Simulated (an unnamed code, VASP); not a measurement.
## Two plane-wave programs on Hf2CO2

```
O Hf C
1.0
     3.26011    0.00000    0.00000
    -1.63005    2.82334    0.00000
     0.00000    0.00000   25.90000
O Hf C
2 2 1
Direct
  0.00000 0.00000 0.52720
  0.33333 0.66667 0.70537
  0.33333 0.66667 0.56270
  0.00000 0.00000 0.66912
  0.66667 0.33333 0.61604
```

Alike in both runs: task single point; functional PBE; dispersion D3(BJ); k mesh 12 × 12 × 1; occupations gaussian, width 0.04 eV; no spin polarisation.

|  | VASP | unnamed code |
| --- | --- | --- |
| version | VASP 6.6.1 | unnamed code |
| potentials or method | VASP PAW PBE potentials, release 64 (O, Hf_pv, C), cutoff 520 eV | scalar-relativistic, plane waves, PAW |
| valence electrons in the cell | 36 | 68 |

The unnamed code gave:

- gap on the k mesh at the Fermi level (eV): 0.98
- least direct gap on the mesh (eV): 2.14
- rms of the force components (eV/Å): 0.111

Question: What did VASP give for the same quantities?

Answer: gap on the k mesh at the Fermi level (eV): 1.01; least direct gap on the mesh (eV): 2.15; rms of the force components (eV/Å): 0.085.

VASP's potentials hold 36 valence electrons a cell and the unnamed code's 68, so a difference there can come from the potentials and not from the codes.

Neither program's run includes spin-orbit coupling.

How long it took:

|  | VASP | unnamed code |
| --- | --- | --- |
| wall time | not given | 9.2 s |
| run on | 1 core | 2 threads |
| processor | AMD EPYC 7R43 (Zen 3) | Intel Xeon Platinum 8488C (Sapphire Rapids) |
| launch command | `mpirun -np 1 vasp_std > vasp.out` | `dft run input.yaml --threads 2 --pin off --max-ram 5120MiB --backend cpu --events-out ev --progress --plain --runs-dir out` |

Each time is that of a single run on a shared host, so it is rough. A run may also have computed things that aren't shown. The unnamed code was a development build. These times show the scale of the cost.
